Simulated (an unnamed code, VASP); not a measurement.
**Mn2As2H in VASP and in the unnamed code**

```xyz
5
Lattice="1.9656 3.4045 0.0000 -1.9656 3.4045 0.0000 0.0000 0.0000 5.5522" Properties=species:S:1:pos:R:3 pbc="T T T"
As    0.0000    2.2697    1.9900
As    0.0000    4.5394    3.5623
Mn    0.0000    2.2697    4.6764
Mn    0.0000    4.5394    0.8759
H     0.0000    0.0000    0.0000
```

Alike in both runs: functional PBE; k mesh 5 × 5 × 3; occupations fermi-dirac, width 0.1255 eV; no spin polarisation; Hubbard terms Mn d U = 6.0 eV.

The unnamed code relaxed the structure, and its values are those at the end. VASP's run is a single point on that final structure, the one shown.

|  | VASP | unnamed code |
| --- | --- | --- |
| version | VASP 6.6.1 | unnamed code |
| potentials or method | VASP PAW PBE potentials, release 64 (As, Mn_pv, H) | PAW plane waves |
| plane-wave cutoff (eV) | 540 | 420 |
| valence electrons in the cell | 37 | 61 |

The unnamed code gave:

```
gap on the k mesh at the Fermi level (eV) : none
pressure (GPa)                            : 0.0
rms of the force components (eV/Å)        : 0.000
```

**Question.** Which values does VASP return?

**Answer.** gap on the k mesh at the Fermi level (eV): none; pressure (GPa): -2.7; rms of the force components (eV/Å): 0.115.

The programs project onto different local orbitals, so the same U acts differently, and such runs can settle in different states. A gap of «none» marks a metal or a gap that the smearing closes. VASP's potentials hold 37 valence electrons a cell and the unnamed code's 61, so a difference there can come from the potentials and not from the codes. The unnamed code's warnings: filled band counts differ across k points, structure snapped to symmetry.

The k mesh is coarse, so the values compare programs but aren't converged.
